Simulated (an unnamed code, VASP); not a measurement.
## Cs: VASP beside the unnamed code

```
CELL_PARAMETERS angstrom
0.00000 5.77170 5.77170
5.77170 0.00000 5.77170
5.77170 5.77170 0.00000
ATOMIC_POSITIONS crystal
Cs 0.00000 0.00000 0.00000
Cs 0.25000 0.25000 0.25000
```

Change from the starting cell: volume scaled by 1.02.

Alike in both runs: task single point; functional PBE; k mesh 11 × 11 × 11; occupations fermi-dirac, width 0.05 eV; no spin polarisation.

```csv
,VASP,unnamed code
version,VASP 6.6.1,unnamed code
potentials or method,"VASP PAW PBE potentials, release 64 (Cs_sv), cutoff 520 eV","all-electron LAPW, scalar-relativistic"
```

```csv
,VASP,unnamed code,unnamed code less VASP
pressure (GPa),0.0,0.0,0.00
```

The unnamed code ran all-electron here, and VASP with PAW potentials.

Neither program's run includes spin-orbit coupling.

How long it took:

- unnamed code: 13 s of wall time on 1 thread of an Intel Xeon Platinum 8259CL (Skylake/Cascade Lake), started by `dft run input.yaml --threads 1 --pin off --max-ram 2048MiB --backend cpu --events-out ev --progress --plain --runs-dir out`.

Each run was timed once on a shared host, so it is rough. A time includes anything else that the run computed. The unnamed code was a development build. These times show the scale of the cost.
